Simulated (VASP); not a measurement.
Here is a VASP 6.6.1 calculation.

Contents of POSCAR:

```
FeP
1.0
    0.0000000000      2.5028851500      2.5028851500
    2.5028851500      0.0000000000      2.5028851500
    2.5028851500      2.5028851500      0.0000000000
Fe P
1 1
Direct
    0.0000000000      0.0000000000      0.0000000000
    0.5000000000      0.5000000000      0.5000000000
```

File INCAR.step1:

```
SYSTEM = FeP
PREC     = Accurate       ! precision mode
ENCUT    = 520            ! plane-wave cutoff, eV
EDIFF    = 1E-6           ! SCF threshold, eV
ISMEAR   = -1             ! smearing method
SIGMA    = 0.0649         ! smearing width, eV
LREAL    = .False.        ! projectors in reciprocal space
LASPH    = .True.         ! aspherical terms in the spheres
NELM     = 200            ! most SCF steps
ALGO     = Normal         ! electronic algorithm
ISIF     = 2              ! what is computed and relaxed
LWAVE    = .False.        ! write WAVECAR
LCHARG   = .True.         ! write CHGCAR
ISPIN    = 2              ! spin polarisation
MAGMOM   = 5 0            ! initial moments
LMAXMIX  = 4              ! l up to which the mixer works
GGA      = PE             ! functional
NBANDS   = 18             ! bands
GGA_COMPAT= .False.      
NEDOS    = 2001           ! points of the DOS
LORBIT   = 11             ! projections on sites
```

Contents of KPOINTS.step1:

```
Automatic mesh
0
Gamma
  8 8 8
  0 0 0
```

Contents of INCAR.step2:

```
SYSTEM = FeP
PREC     = Accurate       ! precision mode
ENCUT    = 520            ! plane-wave cutoff, eV
EDIFF    = 1E-6           ! SCF threshold, eV
ISMEAR   = -5             ! smearing method
SIGMA    = 0.0649         ! smearing width, eV
LREAL    = .False.        ! projectors in reciprocal space
LASPH    = .True.         ! aspherical terms in the spheres
NELM     = 200            ! most SCF steps
ALGO     = Normal         ! electronic algorithm
ISIF     = 2              ! what is computed and relaxed
LWAVE    = .False.        ! write WAVECAR
LCHARG   = .False.        ! write CHGCAR
ISPIN    = 2              ! spin polarisation
MAGMOM   = 5 0            ! initial moments
LORBIT   = 11             ! projections on sites
LMAXMIX  = 4              ! l up to which the mixer works
GGA      = PE             ! functional
NEDOS    = 1001           ! points of the DOS
ICHARG   = 11             ! starting density
GGA_COMPAT= .False.
```

KPOINTS.step2

```
Automatic mesh
0
Gamma
  12 12 12
  0 0 0
```

Potentials or basis: VASP PAW PBE potentials, release 64 (Fe, P).

Launch:

```sh
$ cat potpaw_PBE.64/Fe/POTCAR potpaw_PBE.64/P/POTCAR > POTCAR
$ cp INCAR.step1 INCAR
$ cp KPOINTS.step1 KPOINTS
$ mpirun -np 1 vasp_std > vasp.out
$ cp INCAR.step2 INCAR
$ cp KPOINTS.step2 KPOINTS
$ mpirun -np 1 vasp_std > vasp.out
```

(1) Estimate the net moment.

(2) What does it give for the site moments?

## Answers

(1) 2.70 μB per cell.

(2) Fe +2.66; P -0.02 μB.

Caveat: a cell with one magnetic atom can't hold antiferromagnetic order, which such compounds often take.

Cost: the VASP run behind this (2 atoms in its input) took 37 s of wall time on one MPI rank of Intel Xeon 8481C. The host was shared with other jobs, which can slow a run.
